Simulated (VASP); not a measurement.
Cu2O, 3 atoms in the cell. The structure is hexagonal, space group P-6m2 (No. 187). Conventional cell: a = 2.707 Å, b = 2.707 Å, c = 5.042 Å, α = 90.00°, β = 90.00°, γ = 120.00°. Cu (site symmetry 3m) has 3 O at 2.06 Å and 8 Cu at 2.36 to 2.71 Å within 2.8 Å. O (site symmetry -6m2) has 6 Cu at 2.06 Å and 6 O at 2.71 Å within 2.8 Å. 

- Program: VASP 6.6.1
- Task: single point
- Functional: PBEsol
- Potentials or basis: VASP PAW PBE potentials, release 64 (Cu, O)
- Cutoff: 600 eV
- k mesh: 12 × 12 × 2
- Occupations: fermi-dirac, width 0.03 eV
- Spin: no spin polarisation
- Dipole correction: no
- Further INCAR settings: ALGO = Normal; EDIFF = 1e-06; NBANDS = 21

Potentials or basis: VASP PAW PBE potentials, release 64 (Cu, O).

The run is started by

```console
$ cat potpaw_PBE.64/Cu/POTCAR potpaw_PBE.64/O/POTCAR > POTCAR
$ mpirun -np 1 vasp_std > vasp.out
```

Hardware: 1 thread of Intel(R) Xeon(R) Platinum 8375C CPU @ 2.90GHz (Ice Lake), with other jobs on the host.

Problem. Estimate the wall time of this run.

Solution. It took 36 s on 1 thread of Intel(R) Xeon(R) Platinum 8375C CPU @ 2.90GHz (Ice Lake) (shared host), peak memory 0.17 GiB. Counts: scf iterations 17, k points 38.
